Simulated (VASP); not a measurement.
Here is a VASP 6.6.1 calculation.

INCAR

```
  PREC = Accurate
  ENCUT = 600
  EDIFF = 1E-6
  ISMEAR = -1
  SIGMA = 0.01
  LREAL = False
  LASPH = True
  NELM = 120
  ALGO = Normal
  ISIF = 2
  LWAVE = False
  LCHARG = False
  GGA = PE
  NBANDS = 46
  GGA_COMPAT = False
```

KPOINTS

```
regular mesh
0
Gamma
  1 1 2
```

File POSCAR:

```
AlN
1.0
    6.2595139086      0.0000000608      0.0000000000
   -3.1297570086      5.4208980308      0.0000000000
    0.0000000000      0.0000000000      5.0174032950
Al N
8 8
Direct
    0.3335524029      0.1664661886      0.5000247806
    0.3335524029      0.6664661886      0.5000247806
    0.8335524029      0.1664661886      0.5000247806
    0.8335524029      0.6664661886      0.5000247806
    0.1664661886      0.3335524029      0.0000247806
    0.1664661886      0.8335524029      0.0000247806
    0.6664661886      0.3335524029      0.0000247806
    0.6664661886      0.8335524029      0.0000247806
    0.3319615438      0.1680198647      0.8799752194
    0.1680198647      0.3319615438      0.3799752194
    0.3319615438      0.6680198647      0.8799752194
    0.1680198647      0.8319615438      0.3799752194
    0.8319615438      0.1680198647      0.8799752194
    0.6680198647      0.3319615438      0.3799752194
    0.8319615438      0.6680198647      0.8799752194
    0.6680198647      0.8319615438      0.3799752194
```

Potentials or basis: VASP PAW PBE potentials, release 64 (Al, N).

Command:

```sh
$ cat potpaw_PBE.64/Al/POTCAR potpaw_PBE.64/N/POTCAR > POTCAR
$ mpirun -np 1 vasp_std > vasp.out
```

(1) What does it give for the band gap on the k mesh?

(2) Estimate the largest force.

(3) What does it give for the pressure?

## Answers

(1) 4.00 eV.

(2) 0.479 eV/Å.

(3) 0.7 GPa.

Caveat: the k points lie up to 1.16 Å⁻¹ apart.

Timing: the PBE single point behind this (16 atoms in its input) took 33 s (wall time) on one MPI rank of Intel Xeon 8481C. The host was shared, so the time is rough.
